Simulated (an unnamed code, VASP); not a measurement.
**Two plane-wave programs on WSe2**

```xyz
6
Lattice="3.2214 0.0000 0.0000 -1.6107 2.7898 0.0000 0.0000 0.0000 14.5925" Properties=species:S:1:pos:R:3 pbc="T T T"
W     1.6107    0.9299   10.9444
W     0.0000    1.8599    3.6481
Se    0.0000    1.8599   12.6601
Se    1.6107    0.9299    5.3639
Se    0.0000    1.8599    9.2286
Se    1.6107    0.9299    1.9324
```

Alike in both runs: task single point; functional PBE; k mesh 12 × 12 × 2; occupations gaussian, width 0.02 eV; no spin polarisation.

|  | VASP | unnamed code |
| --- | --- | --- |
| version | VASP 6.6.1 | unnamed code |
| potentials or method | VASP PAW PBE potentials, release 64 (W_sv, Se) | scalar-relativistic, plane waves, PAW |
| plane-wave cutoff (eV) | 520 | 420 |
| valence electrons in the cell | 52 | 92 |

The unnamed code gave:

- gap on the k mesh at the Fermi level (eV): 1.20
- least direct gap on the mesh (eV): 1.92
- pressure (GPa): 4.5
- traceless stress, the component that is largest in VASP (GPa): -4.30
- rms of the force components (eV/Å): 0.000

Q: What did VASP give for the same quantities?

A: gap on the k mesh at the Fermi level (eV): 1.20; least direct gap on the mesh (eV): 1.92; pressure (GPa): 4.9; traceless stress, the component that is largest in VASP (GPa): -4.21; rms of the force components (eV/Å): 0.023.

Atom by atom the forces differ by 0.023 eV/Å (rms over components). With one functional, cell and mesh, what is left measures potentials, basis and numerics. VASP's potentials hold 52 valence electrons a cell and the unnamed code's 92, so a difference there can come from the potentials and not from the codes.

Spin-orbit coupling is off throughout.

Run times:

- unnamed code: 16 s of wall time on 1 thread of an Intel Xeon 6975P-C (Granite Rapids), started by `dft run input.yaml --threads 1 --pin off --max-ram 2560MiB --backend cpu --events-out ev --progress --plain --runs-dir out`.

Each time is that of a single run on a host shared with other jobs, which can slow it. A time includes anything else that the run computed. The unnamed code was a development build.
